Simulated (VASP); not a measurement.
Wanted: the native input for a VASP 6.6.1 run.

- Task: single point
- Functional: PBE
- Potentials or basis: VASP PAW PBE potentials, release 64 (Mo_sv)
- Cutoff: 520 eV
- k mesh: 10 × 10 × 10
- Occupations: gaussian, width 0.1 eV
- Spin: no spin polarisation
- Dipole correction: no
- Further INCAR settings: ALGO = Normal; EDIFF = 1e-07; NBANDS = 13

The structure of Mo lies in POSCAR:

```
Mo
1.0
   -1.5110577626      1.5110577626      1.5110577626
    1.5110577626     -1.5110577626      1.5110577626
    1.5110577626      1.5110577626     -1.5110577626
Mo
1
Direct
    0.0000000000      0.0000000000      0.0000000000
```

One way to write it, as run:

INCAR

```
ALGO = Normal
EDIFF = 1E-7
ENCUT = 520
GGA = PE
ISIF = 2
ISMEAR = 0
LASPH = True
LCHARG = False
LREAL = False
LWAVE = False
NBANDS = 13
NELM = 100
PREC = Accurate
SIGMA = 0.1
```

KPOINTS

```
k-points
0
Gamma
  10 10 10
```

Potentials or basis: VASP PAW PBE potentials, release 64 (Mo_sv).

Run with:

```bash
$ cat potpaw_PBE.64/Mo_sv/POTCAR > POTCAR
$ mpirun -np 1 vasp_std > vasp.out
```

It gave:

```
Pressure               : 45.9 GPa
Band gap on the k mesh : zero (bands 7 and 8 overlap by 6.38 eV)
```

Caveat: the cell stands under pressure.

Wall time 4.3 s on 1 thread of Intel(R) Xeon(R) 6975P-C (Granite Rapids) (shared host), peak memory 0.13 GiB.
